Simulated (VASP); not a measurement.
Crystal: Cr.

```xyz
2
Lattice="1.6208 0.9358 3.0056 -1.6208 0.9358 3.0056 0.0000 -1.8716 3.0056" Properties=species:S:1:pos:R:3 pbc="T T T"
Cr    0.0000    0.0000    2.0517
Cr    0.0000    0.0000    6.9652
```

| Property | Result |
| --- | --- |
| Program | VASP 6.6.1 |
| Task | relaxation of cell and atoms |
| Functional | PBE |
| Potentials or basis | VASP PAW PBE potentials, release 64 (Cr_pv) |
| Cutoff | 600 eV |
| k mesh | 6 × 6 × 6 |
| Occupations | gaussian, width 0.1 eV |
| Spin | no spin polarisation |

At the start: pressure -1.2 GPa; volume 13.68 Å³/atom.

**Question.** Where does the relaxation end?

**Answer.** Over 20 steps the energy falls by 844.5 meV/atom and the volume is 11.83 Å³/atom (-13.5 %); space group R-3m (No. 166, to 0.05 Å).

Step by step:
| step | energy change (eV) | largest force (eV/Å) | pressure (GPa) | volume (Å³) |
| --- | --- | --- | --- | --- |
| 1 | 0.0000 | 2.9601 | -1.19 | 27.35 |
| 2 | -0.6382 | 0.4235 | -11.31 | 26.92 |
| 3 | -0.8003 | 0.0353 | -11.98 | 26.61 |
| 4 | -0.4241 | 4.1129 | 6.74 | 25.92 |
| 5 | -0.8367 | 0.5475 | -10.74 | 26.49 |
| 6 | -1.0816 | 3.1382 | 22.15 | 22.97 |
| 7 | -1.1329 | 2.2086 | 10.12 | 23.90 |
| 8 | -1.4714 | 1.9550 | 10.31 | 23.43 |
| 9 | -1.4921 | 1.6170 | 12.72 | 23.00 |
| 10 | -1.5241 | 1.6214 | 11.54 | 23.16 |
| 11 | -1.6291 | 0.6451 | -5.83 | 24.58 |
| 12 | -1.6291 | 0.6631 | -5.63 | 24.55 |
| 13 | -1.6666 | 0.4114 | -2.98 | 24.11 |
| 14 | -1.6827 | 0.1177 | 1.91 | 23.55 |
| 15 | -1.6828 | 0.1395 | 1.47 | 23.59 |
| 16 | -1.6881 | 0.0469 | 0.01 | 23.70 |
| 17 | -1.6887 | 0.0175 | -0.59 | 23.75 |
| 18 | -1.6888 | 0.0115 | -0.64 | 23.76 |
| 19 | -1.6888 | 0.0101 | -0.63 | 23.76 |
| 20 | -1.6889 | 0.0020 | 0.43 | 23.67 |

Final structure:
```
Cr
1.0
     1.34959    0.77919    3.75103
    -1.34959    0.77919    3.75103
     0.00000   -1.55838    3.75103
Cr
2
Direct
  0.25000 0.25000 0.25000
  0.75000 0.75000 0.75000
```

Caveat: the k points lie up to 0.46 Å⁻¹ apart in the final cell; the run has no spin polarisation.

Run time: the PBE cell relaxation behind this (2 atoms in its input) took 5.2 min (wall time) on one MPI rank of Intel Xeon Platinum 8488C (Sapphire Rapids). Launch command: `mpirun -np 1 vasp_std > vasp.out`. The host was shared with other jobs, which can slow a run.
